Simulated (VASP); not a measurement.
A run of VASP 6.6.1 is set up as follows.

File INCAR:

```
SYSTEM = Ga2Ge2O3
  PREC = Accurate
  ENCUT = 600
  EDIFF = 1E-6
  ISMEAR = 0
  SIGMA = 0.15
  LREAL = .FALSE.
  LASPH = .TRUE.
  NELM = 120
  ALGO = Normal
  ISIF = 2
  LWAVE = .FALSE.
  LCHARG = .FALSE.
  GGA = PE
  NBANDS = 45
  GGA_COMPAT = .FALSE.
```

Contents of KPOINTS:

```
Automatic mesh
0
G
  3 3 3
  0 0 0
```

POSCAR

```
Ga2Ge2O3
1.0
    2.8500582866      1.6454819190      4.4204600645
   -2.8500582866      1.6454819190      4.4204600645
    0.0000000000     -3.2909638380      4.4204600645
Ga Ge O
2 2 3
Direct
    0.5000000000      0.5000000000      0.5000000000
    0.0000000000      0.0000000000      0.0000000000
    0.7602245045      0.7602245045      0.7602245045
    0.2397754955      0.2397754955      0.2397754955
    0.5000000000      0.0000000000      0.0000000000
    0.0000000000      0.0000000000      0.5000000000
    0.0000000000      0.5000000000      0.0000000000
```

Potentials or basis: VASP PAW PBE potentials, release 64 (Ga_d, Ge_d, O).

The run is started by

```console
$ cat potpaw_PBE.64/Ga_d/POTCAR potpaw_PBE.64/Ge_d/POTCAR potpaw_PBE.64/O/POTCAR > POTCAR
$ mpirun -np 1 vasp_std > vasp.out
```

(1) Predict the largest force.

(2) Predict the pressure.

Results:

(1) 0.025 eV/Å.

(2) -0.3 GPa.

Caveat: the k points lie up to 0.45 Å⁻¹ apart.

Timing: the PBE single point behind this (7 atoms in its input) took 65 s of wall time on one MPI rank of Intel Xeon 8481C. The host was shared with other jobs, which can slow a run.
